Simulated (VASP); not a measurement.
Here is a VASP 6.6.1 calculation.

POSCAR

```
SiO2
1.0
    4.8681456595      0.0000000000      0.0000000000
   -2.4340728298      4.2159378105      0.0000000000
    0.0000000000      0.0000000000      5.3769409521
Si O
3 6
Direct
    0.5360386456      0.5360386456      0.0000000000
    0.0000000000      0.4639613544      0.6666666667
    0.4639613544      0.0000000000      0.3333333333
    0.2773421297      0.4107013579      0.7779883650
    0.5892986421      0.8666407718      0.1113216983
    0.1333592282      0.7226578703      0.4446550316
    0.4107013579      0.2773421297      0.2220116350
    0.7226578703      0.1333592282      0.5553449684
    0.8666407718      0.5892986421      0.8886783017
```

File INCAR.step1:

```
ALGO = Normal
EDIFF = 1E-5
ENCUT = 660
GGA = PE
GGA_COMPAT = F
ISMEAR = -1
LASPH = T
LCHARG = F
LREAL = F
LWAVE = T
NBANDS = 34
NELM = 120
PREC = Accurate
SIGMA = 0.03
```

File INCAR.step2:

```
ALGO = Normal
BPARAM = 11.95
CPARAM = 0.0093
EDIFF = 1E-6
ENCUT = 660
GGA_COMPAT = F
ISIF = 2
ISMEAR = -1
ISTART = 1
IVDW_NL = 2
LASPH = T
LCHARG = F
LMIXTAU = T
LREAL = F
LUSE_VDW = T
LWAVE = F
METAGGA = R2SCAN
NBANDS = 34
NELM = 120
PREC = Accurate
SIGMA = 0.03
```

The input KPOINTS:

```
k-points
0
Gamma
  6 6 4
```

Potentials or basis: VASP PAW PBE potentials, release 64 (Si, O).

The run is started by

```console
$ cat potpaw_PBE.64/Si/POTCAR potpaw_PBE.64/O/POTCAR > POTCAR
$ cp INCAR.step1 INCAR
$ mpirun -np 1 vasp_std > vasp.out
$ cp INCAR.step2 INCAR
$ mpirun -np 1 vasp_std > vasp.out
```

Task: Estimate the band gap on the k mesh.

Result: 6.60 eV (least direct gap 6.88 eV).

Task: What does it give for the largest force?

Result: 0.018 eV/Å.

Task: Predict the pressure.

Result: 0.0 GPa.

Forces on the atoms (eV/Å):
```
Si   0.009  0.016  0.000
Si   0.009 -0.016  0.000
Si  -0.018  0.000  0.000
O    0.003  0.003  0.000
O   -0.004  0.002  0.000
O    0.001 -0.004  0.000
O    0.001  0.004  0.000
O   -0.004 -0.002  0.000
O    0.003 -0.003  0.000
```

Caveat: the PAW data sets were made with another functional, which shifts forces and pressure a little. A k mesh can miss the band edges.

The VASP run behind this (9 atoms in its input) took 21 min (wall time) on one MPI rank of virtual AMD Turin. The host was shared with other jobs, which can slow a run.
